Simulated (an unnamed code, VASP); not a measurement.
## Be3Cd: VASP beside the unnamed code

```
Be Cd
1.0
     3.58820    0.00000    0.00000
     0.00000    3.58820    0.00000
     0.00000    0.00000    3.58820
Be Cd
3 1
Direct
  0.00000 0.50000 0.50000
  0.50000 0.00000 0.50000
  0.50000 0.50000 0.00000
  0.00000 0.00000 0.00000
```

Alike in both runs: functional PBE; k mesh 14 × 14 × 14; occupations gaussian, width 0.1 eV; no spin polarisation.

The unnamed code relaxed the structure, and its values are those at the end. VASP's run is a single point on that final structure, the one shown.

|  | VASP | unnamed code |
| --- | --- | --- |
| version | VASP 6.6.1 | unnamed code |
| potentials or method | VASP PAW PBE potentials, release 64 (Be, Cd) | scalar-relativistic, plane waves, PAW |
| plane-wave cutoff (eV) | 520 | 420 |
| valence electrons in the cell | 18 | 26 |

```csv
,VASP,unnamed code,unnamed code less VASP
gap on the k mesh at the Fermi level (eV),none,none,-
pressure (GPa),0.3,0.0,-0.35
```

A gap of «none» marks a metal or a gap that the smearing closes. VASP's potentials hold 18 valence electrons a cell and the unnamed code's 26, so a difference there can come from the potentials and not from the codes.

Cost of the runs:

|  | VASP | unnamed code |
| --- | --- | --- |
| wall time | not given | 22 s |
| run on | 1 core | 1 thread |
| processor | AMD EPYC 7R13 (Zen 3) | Arm Neoverse V1 |
| launch command | `mpirun -np 1 vasp_std > vasp.out` | `dft run input.yaml --threads 1 --pin off --max-ram 2560MiB --backend cpu --events-out ev --progress --plain --runs-dir out` |

Each run was timed once on a host shared with other jobs, which can slow it. The unnamed code's time covers its whole relaxation, of 4 steps. The unnamed code was a development build. These times show the scale of the cost.
